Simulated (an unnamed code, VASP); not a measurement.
One calculation of P, two programs

File INCAR:

```
SYSTEM = P
ALGO = Normal
EDIFF = 1E-7
ENCUT = 520
GGA = PE
ISIF = 2
ISMEAR = 0
LASPH = .True.
LCHARG = .False.
LREAL = .False.
LWAVE = .False.
NBANDS = 30
NELM = 60
PREC = Accurate
SIGMA = 0.03
```

File KPOINTS:

```
k-points
0
Gamma
  10 7 3
  0 0 0
```

Contents of POSCAR:

```
P
1.0
   -3.3104324909      0.0000000000      0.0000000000
    0.0000000000      0.0000000000     -4.5577726732
   -1.3241729964    -11.2854350009      0.0000000000
P
8
Direct
   -0.3376283144      0.0862797555      0.8440707859
    0.3623716856      0.0862797555      0.3440707859
   -0.1376283144      0.4137202445      0.3440707859
    0.1623716856      0.4137202445      0.8440707859
   -0.2623716856      0.9137202445      0.6559292141
    0.4376283144      0.9137202445      0.1559292141
   -0.0623716856      0.5862797555      0.1559292141
    0.2376283144      0.5862797555      0.6559292141
```

Input for the unnamed code:

```yaml
crystal:
  lattice:
    - [-3.3104324909, 0.0, 0.0]
    - [0.0, 0.0, -4.5577726732]
    - [-1.3241729964, -11.2854350009, 0.0]
  atoms:
    - { symbol: P, position: [-0.3376283144, 0.0862797555, 0.8440707859] }
    - { symbol: P, position: [0.3623716856, 0.0862797555, 0.3440707859] }
    - { symbol: P, position: [-0.1376283144, 0.4137202445, 0.3440707859] }
    - { symbol: P, position: [0.1623716856, 0.4137202445, 0.8440707859] }
    - { symbol: P, position: [-0.2623716856, 0.9137202445, 0.6559292141] }
    - { symbol: P, position: [0.4376283144, 0.9137202445, 0.1559292141] }
    - { symbol: P, position: [-0.0623716856, 0.5862797555, 0.1559292141] }
    - { symbol: P, position: [0.2376283144, 0.5862797555, 0.6559292141] }
basis:
  ecutwfc: 420
kpoints:
  mp_grid: { grid: [10, 7, 3] }
hamiltonian:
  xc: pbe
scf:
  occupations: { method: gaussian, width: 0.03 }
output:
  forces: true
  stress: true
  eigenvalues: true
```

Alike in both runs: task single point; functional PBE; k mesh 10 × 7 × 3; occupations gaussian, width 0.03 eV; no spin polarisation.

```csv
,VASP,unnamed code
version,VASP 6.6.1,unnamed code
potentials or method,"VASP PAW PBE potentials, release 64 (P)","scalar-relativistic, plane waves, PAW"
plane-wave cutoff (eV),520,420
valence electrons in the cell,40,40
```

|  | VASP | unnamed code | unnamed code less VASP |
| --- | --- | --- | --- |
| gap on the k mesh at the Fermi level (eV) | 0.07 | 0.05 | -0.015 |
| least direct gap on the mesh (eV) | 0.07 | 0.05 | -0.015 |
| pressure (GPa) | -0.1 | 0.2 | +0.31 |
| traceless stress, the component that is largest in VASP (GPa) | 0.51 | 0.51 | -0.004 |
| rms of the force components (eV/Å) | 0.036 | 0.024 | -0.0118 |

Atom by atom the forces differ by 0.030 eV/Å (rms over components). With one functional, cell and mesh, what is left measures potentials, basis and numerics.

Time and hardware:

|  | unnamed code | VASP |
| --- | --- | --- |
| wall time | 14 s | not given |
| run on | 2 threads | 1 core |
| processor | Intel Xeon Platinum 8259CL (Skylake/Cascade Lake) | Intel Xeon 8259CL |
| launch command | `dft run input.yaml --threads 2 --pin off --max-ram 5120MiB --backend cpu --events-out ev --progress --plain --runs-dir out` | `mpirun -np 1 vasp_std > vasp.out` |

Each run was timed once on a shared host, so it is rough. A time includes anything else that the run computed. The unnamed code was a development build.
